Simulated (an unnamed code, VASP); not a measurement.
# C: VASP beside the unnamed code

```
C
1.0
     0.00000    1.71206    1.85474
     1.71206    0.00000    1.85474
     1.71206    1.71206    0.00000
C
2
Cartesian
  1.7121 1.7121 1.8547
  2.5681 2.5681 2.7821
```

Change from the starting cell: strain -0.040 along x and y, +0.040 along z, atoms carried along.

Alike in both runs: task single point; functional r2SCAN; k mesh 12 × 12 × 12; occupations gaussian, width 0.05 eV; no spin polarisation.

|  | VASP | unnamed code |
| --- | --- | --- |
| version | VASP 6.6.1 | unnamed code |
| potentials or method | VASP PAW PBE potentials, release 64 (C_h) | scalar-relativistic, plane waves, PAW |
| plane-wave cutoff (eV) | 1430 | 500 |
| valence electrons in the cell | 8 | 8 |

VASP gave:

```
gap on the k mesh at the Fermi level (eV)                     : 3.39
least direct gap on the mesh (eV)                             : 5.23
pressure (GPa)                                                : 17.4
traceless stress, the component that is largest in VASP (GPa) : -59.77
```

Estimate the unnamed code's values.

gap on the k mesh at the Fermi level (eV): 3.39; least direct gap on the mesh (eV): 5.23; pressure (GPa): 18.0; traceless stress, the component that is largest in VASP (GPa): -59.64.

VASP's potentials were made for PBE, not for r2SCAN.

Run times:

- unnamed code: 3.5 s of wall time on 1 thread of an Intel Xeon Platinum 8259CL (Skylake/Cascade Lake), started by `dft run input.yaml --threads 1 --pin off --max-ram 2560MiB --backend cpu --events-out ev --progress --plain --runs-dir out`.

Each time is that of a single run on a host shared with other jobs, which can slow it. A run may also have computed things that aren't shown. The unnamed code was a development build. These times show the scale of the cost.
